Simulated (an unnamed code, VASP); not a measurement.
**One calculation of AlN, two programs**

File INCAR:

```
PREC = Accurate
ENCUT = 520
EDIFF = 1E-6
ISMEAR = 0
SIGMA = 0.05
LREAL = False
LASPH = True
NELM = 60
ALGO = Normal
ISIF = 2
LWAVE = False
LCHARG = False
IBRION = 2
NSW = 50
EDIFFG = -0.01
```

File KPOINTS:

```
regular mesh
0
Gamma
  9 9 6
```

File POSCAR:

```
AlN
1.0
    3.0886152983      0.0000000000     -0.4632922947
   -1.5443076491      2.6748193108      0.2316461474
   -0.7415376399      0.0000000000      4.8778345953
Al N
2 2
Direct
    0.3333333333      0.6666666667      0.0015210172
    0.6666666667      0.3333333333      0.5015210172
    0.3333333333      0.6666666667      0.3834789828
    0.6666666667      0.3333333333      0.8834789828
```

Input for the unnamed code:

```yaml
crystal:
  lattice:
    - [3.0886152983, 0.0, -0.4632922947]
    - [-1.5443076491, 2.6748193108, 0.2316461474]
    - [-0.7415376399, 0.0, 4.8778345953]
  atoms:
    - { symbol: Al, position: [0.3333333333, 0.6666666667, 0.0015210172] }
    - { symbol: Al, position: [0.6666666667, 0.3333333333, 0.5015210172] }
    - { symbol: "N", position: [0.3333333333, 0.6666666667, 0.3834789828] }
    - { symbol: "N", position: [0.6666666667, 0.3333333333, 0.8834789828] }
basis:
  ecutwfc: 520.0
kpoints:
  mp_grid: { grid: [9, 9, 6] }
hamiltonian:
  xc: lda
  pseudopotentials: { kind: paw, paw: { folder: soft_1 } }
scf:
  occupations: { method: gaussian, width: 0.05 }
output:
  forces: true
  stress: true
  eigenvalues: true
relax:
  adjacent_minimum: "off"
  f_tol: 0.01
  max_steps: 30
```

Change from the starting cell: engineering shear strain xz -0.3000, normal strain along z -0.0133.

Alike in both runs: task relaxation of the atoms; functional LDA; k mesh 9 × 9 × 6; occupations gaussian, width 0.05 eV; no spin polarisation.

|  | VASP | unnamed code |
| --- | --- | --- |
| version | VASP 6.6.1 | unnamed code |
| potentials or method | VASP PAW LDA potentials, release 64 (Al, N) | scalar-relativistic, plane waves, PAW |
| plane-wave cutoff (eV) | 520 | 520 |
| valence electrons in the cell | 16 | 16 |

```csv
,VASP,unnamed code,unnamed code less VASP
"gap on the k mesh at the Fermi level, each at its own relaxed structure (eV)",2.71,2.71,+0.003
```

The unnamed code warns that its potentials were made for another functional, while VASP's fit it. LDA's correlation is that of Perdew and Zunger in VASP and of Perdew and Wang (1992) in the unnamed code. The unnamed code's warnings: stress scf threshold loose.

Cost of the runs:

|  | unnamed code | VASP |
| --- | --- | --- |
| wall time | 34 s | not given |
| run on | 1 thread | 1 core |
| processor | Intel Xeon Platinum 8259CL (Skylake/Cascade Lake) | Intel Xeon Platinum 8488C (Sapphire Rapids) |
| launch command | `dft run input.yaml --threads 1 --pin off --max-ram 2048MiB --backend cpu --events-out ev --progress --plain --runs-dir out` | `mpirun -np 1 vasp_std > vasp.out` |

Each run was timed once on a host shared with other jobs, which can slow it. The unnamed code's time covers its whole relaxation, of 5 steps. The unnamed code was a development build.
